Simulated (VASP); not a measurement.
**CrO2: single point with PBE**

CrO2:

```xyz
6
Lattice="4.4210 0.0000 0.0000 0.0000 4.4210 0.0000 0.0000 0.0000 2.9170" Properties=species:S:1:pos:R:3 pbc="T T T"
Cr    0.0000    0.0000    0.0000
Cr    2.2105    2.2105    1.4585
O     1.3307    1.3307    0.0000
O     0.8798    3.5412    1.4585
O     3.0903    3.0903    0.0000
O     3.5412    0.8798    1.4585
```

```yaml
Program: VASP 6.6.1
Task: single point
Functional: PBE
Potentials_or_basis: VASP PAW PBE potentials, release 64 (Cr_pv, O)
Cutoff: 520 eV
k_mesh: 4 × 4 × 6
Occupations: gaussian, width 0.1 eV
Spin: collinear spin, ferromagnetic start
Starting_moments: "[2.0, 2.0, 0.0, 0.0, 0.0, 0.0] μB"
Dipole_correction: no
Further_INCAR_settings: ALGO = Normal; EDIFF = 1e-07; NBANDS = 37
```

```
Pressure                                              : 3.1 GPa
Largest force                                         : 0.258 eV/Å
Band gap on the k mesh                                : zero (filled and empty bands overlap)
Net moment                                            : 4.00 μB per cell
Site moments                                          : Cr +2.09; O -0.07 μB
Valence electrons inside the program's atomic spheres : Cr 10.86; O 5.04
```

Forces on the atoms (eV/Å):
```
Cr   0.000  0.000  0.000
Cr   0.000  0.000  0.000
O    0.182  0.182  0.000
O   -0.182  0.182  0.000
O   -0.182 -0.182  0.000
O    0.182 -0.182  0.000
```

Stress tensor (GPa, compression positive):
```
3.39 0.00 0.00
0.00 3.39 0.00
0.00 0.00 2.43
```

Levels at points of the mesh, in eV from the Fermi level:
Spin up:
| k point | band 24 | band 25 | band 26 | band 27 | band 28 | band 29 |
| --- | --- | --- | --- | --- | --- | --- |
| (0.00, 0.00, 0.00) | -1.19 | -1.15 | -1.15 | -0.62 | 1.15 | 1.20 |
| (0.50, 0.00, 0.00) | -0.84 | -0.29 | -0.29 | 0.33 | 0.33 | 3.36 |
| (0.50, 0.50, 0.00) | -1.53 | -1.13 | -1.13 | 0.90 | 0.90 | 2.77 |
| (0.00, 0.00, 0.50) | -0.70 | 0.03 | 0.03 | 0.73 | 0.73 | 2.51 |
| (0.50, 0.00, 0.50) | -1.44 | -0.69 | -0.69 | 0.93 | 0.93 | 1.65 |
| (0.50, 0.50, 0.50) | -0.69 | -0.19 | -0.19 | 0.00 | 0.00 | 2.90 |
Spin down:
```csv
k point,band 18,band 19,band 20,band 21,band 22,band 23,band 24,band 25,band 26,band 27
"(0.00, 0.00, 0.00)",-3.42,-1.70,-1.37,-1.37,-0.90,0.88,0.93,1.20,1.20,1.20
"(0.50, 0.00, 0.00)",-4.28,-2.88,-2.88,-1.71,-1.71,1.57,1.57,1.84,1.84,2.02
"(0.50, 0.50, 0.00)",-3.23,-2.53,-2.53,-2.23,-2.23,0.93,0.93,1.22,1.22,2.33
"(0.00, 0.00, 0.50)",-3.96,-3.63,-3.63,-2.55,-2.55,1.66,1.66,2.12,2.12,2.47
"(0.50, 0.00, 0.50)",-3.75,-3.10,-3.10,-2.05,-2.05,0.67,0.67,2.15,2.15,2.52
"(0.50, 0.50, 0.50)",-3.91,-2.42,-2.42,-1.61,-1.61,1.31,1.31,1.96,1.96,2.18
```

Run time: 90 s on 1 thread of Intel(R) Xeon(R) Platinum 8375C CPU @ 2.90GHz (Ice Lake), on a shared host, peak memory 0.23 GiB.

Caveat: the cell stands under pressure; semilocal functionals often make such compounds metallic where correlation or magnetic order opens a gap, which also shifts bond lengths; the run started ferromagnetic, and an antiferromagnetic order may lie lower in energy. With open d or f shells a metallic result of PBE can be an artefact of self-interaction; +U or a hybrid may open a gap.
